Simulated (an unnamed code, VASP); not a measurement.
**LiCoCl3: VASP beside the unnamed code**

```xyz
5
Lattice="4.7553 0.0000 0.0000 0.0000 4.7553 0.0000 0.0000 0.0000 4.7553" Properties=species:S:1:pos:R:3 pbc="T T T"
Li    0.0000    0.0000    0.0000
Co    2.3776    2.3776    2.3776
Cl    0.0000    2.3776    2.3776
Cl    2.3776    0.0000    2.3776
Cl    2.3776    2.3776    0.0000
```

Alike in both runs: functional PBE; k mesh 8 × 8 × 8; occupations gaussian, width 0.1 eV; collinear spin.

The unnamed code relaxed the structure, and its values are those at the end. VASP's run is a single point on that final structure, the one shown.

```csv
,VASP,unnamed code
version,VASP 6.6.1,unnamed code
potentials or method,"VASP PAW PBE potentials, release 64 (Li_sv, Co, Cl)","scalar-relativistic, plane waves, PAW"
plane-wave cutoff (eV),520,420
valence electrons in the cell,33,41
```

The unnamed code gave:

```
gap on the k mesh at the Fermi level (eV)                     : none
net moment per atom (μB)                                      : 0.45
size of the moment on the site where the two differ most (μB) : 2.01
```

What did VASP give for the same quantities?

gap on the k mesh at the Fermi level (eV): none; net moment per atom (μB): 0.45; size of the moment on the site where the two differ most (μB): 2.04.

Site moments also hang on the region over which each program counts them. A gap of «none» marks a metal or a gap that the smearing closes. With one functional, cell and mesh, what is left measures potentials, basis and numerics. VASP's potentials hold 33 valence electrons a cell and the unnamed code's 41, so a difference there can come from the potentials and not from the codes.

Noted on VASP's run: the cutoff is under 1.25 times that of the potentials, so the pressure is a little rough.

Cost of the runs:

- unnamed code: 33 s of wall time on 1 thread of an Arm Neoverse V1, started by `dft run input.yaml --threads 1 --pin off --max-ram 2560MiB --backend cpu --events-out ev --progress --plain --runs-dir out`.

Each run was timed once on a host shared with other jobs, which can slow it. The unnamed code's time covers its whole relaxation, of 2 steps. The unnamed code was a development build.
